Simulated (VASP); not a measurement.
A run of VASP 6.6.1 is set up as follows.

Contents of INCAR:

```
SYSTEM = TiB
PREC     = Accurate       ! precision mode
ENCUT    = 500            ! plane-wave cutoff, eV
EDIFF    = 1E-7           ! SCF threshold, eV
ISMEAR   = -1             ! smearing method
SIGMA    = 0.05           ! smearing width, eV
LREAL    = .False.        ! projectors in reciprocal space
LASPH    = .True.         ! aspherical terms in the spheres
NELM     = 120            ! most SCF steps
ALGO     = Normal         ! electronic algorithm
ISIF     = 3              ! what is computed and relaxed
LWAVE    = .False.        ! write WAVECAR
LCHARG   = .False.        ! write CHGCAR
GGA      = PE             ! functional
IBRION   = 2              ! ionic algorithm
NSW      = 80             ! ionic steps
EDIFFG   = -0.03          ! ionic threshold
GGA_COMPAT= .False.      
NELMIN   = 4
```

The input KPOINTS:

```
Automatic mesh
0
Gamma
  8 8 5
  0 0 0
```

Contents of POSCAR:

```
TiB
1.0
    2.7800000000      0.0000000000      0.0000000000
   -1.3900000000      2.4075506225      0.0000000000
    0.0000000000      0.0000000000      4.4480000000
Ti B
2 2
Direct
    0.0000000000      0.0000000000      0.0000000000
    0.0000000000      0.0000000000      0.5000000000
    0.3333333333      0.6666666667      0.2500000000
    0.6666666667      0.3333333333      0.7500000000
```

Potentials or basis: VASP PAW PBE potentials, release 64 (Ti_sv, B).

Command:

```bash
$ cat potpaw_PBE.64/Ti_sv/POTCAR potpaw_PBE.64/B/POTCAR > POTCAR
$ mpirun -np 1 vasp_std > vasp.out
```

Problem. Estimate the relaxed volume.

Solution. 12.23 Å³/atom.

Problem. Predict the band gap on the k mesh.

Solution. Zero (bands 15 and 16 overlap by 2.12 eV).

Stress tensor (GPa, compression positive):
```
-0.03  0.00  0.00
 0.00 -0.03  0.00
 0.00  0.00  0.09
```

Caveat: the volume moved by over 15 % at a fixed basis, so the end points are rough.

Timing: the PBE cell relaxation behind this (4 atoms in its input) took 3.2 min (wall time) on one MPI rank of Intel Xeon 8481C. The host was shared with other jobs.
